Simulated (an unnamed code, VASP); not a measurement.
# BAs: VASP beside the unnamed code

Contents of INCAR:

```
SYSTEM = BAs
PREC = Accurate
ENCUT = 500
EDIFF = 1E-7
ISMEAR = 0
SIGMA = 0.02
LREAL = .FALSE.
LASPH = .TRUE.
NELM = 120
ALGO = Normal
ISIF = 3
LWAVE = .FALSE.
LCHARG = .FALSE.
IBRION = 2
NSW = 100
EDIFFG = -0.002
GGA_COMPAT = .FALSE.
NELMIN = 4
```

KPOINTS

```
regular mesh
0
G
  10 10 10
  0 0 0
```

The input POSCAR:

```
BAs
1.0
    0.0000000000      2.3850000000      2.3850000000
    2.3850000000      0.0000000000      2.3850000000
    2.3850000000      2.3850000000      0.0000000000
B As
1 1
Direct
    0.0000000000      0.0000000000      0.0000000000
    0.2500000000      0.2500000000      0.2500000000
```

Input for the unnamed code:

```yaml
crystal:
  lattice:
    - [0.0, 2.385, 2.385]
    - [2.385, 0.0, 2.385]
    - [2.385, 2.385, 0.0]
  atoms:
    - { symbol: B, position: [0.0, 0.0, 0.0] }
    - { symbol: As, position: [0.25, 0.25, 0.25] }
basis:
  ecutwfc: 420
kpoints:
  mp_grid: { grid: [10, 10, 10] }
hamiltonian:
  xc: lda
  pseudopotentials: { kind: paw, paw: { folder: soft_1 } }
scf:
  occupations: { method: gaussian, width: 0.02 }
output:
  forces: true
  stress: true
  eigenvalues: true
  write_density: true
  write_potential: true
  elf: true
  volumetric_format: npy
relax:
  adjacent_minimum: "off"
  f_tol: 0.002
  max_steps: 80
  cell: { stress_tol: 0.02 }
```

Alike in both runs: task relaxation of cell and atoms; functional LDA; k mesh 10 × 10 × 10; occupations gaussian, width 0.02 eV; no spin polarisation.

```csv
,VASP,unnamed code
version,VASP 6.6.1,unnamed code
potentials or method,"VASP PAW LDA potentials, release 64 (B, As), cutoff 500 eV","scalar-relativistic, plane waves, PAW"
valence electrons in the cell,8,18
```

The unnamed code gave:

- gap on the k mesh at the Fermi level, each at its own relaxed structure (eV): 1.11
- relaxed volume (Å³/atom): 13.24
- relaxed cell length with the largest relative difference (Å): 3.346

Question: Which values does VASP return?

Answer: gap on the k mesh at the Fermi level, each at its own relaxed structure (eV): 1.10; relaxed volume (Å³/atom): 13.33; relaxed cell length with the largest relative difference (Å): 3.353.

LDA's correlation is that of Perdew and Zunger in VASP and of Perdew and Wang (1992) in the unnamed code. VASP's potentials hold 8 valence electrons a cell and the unnamed code's 18, so a difference there can come from the potentials and not from the codes.

Time and hardware:

- unnamed code: 3.6 s of wall time on 2 threads of an AMD EPYC 7R13 (Zen 3), started by `dft run input.yaml --threads 2 --pin off --max-ram 32768MiB --backend cpu --events-out ev --progress --plain --runs-dir out`.

Each run was timed once on a host shared with other jobs, which can slow it. The unnamed code's time covers its whole relaxation, of 5 steps. The unnamed code was a development build. These times show the scale of the cost.
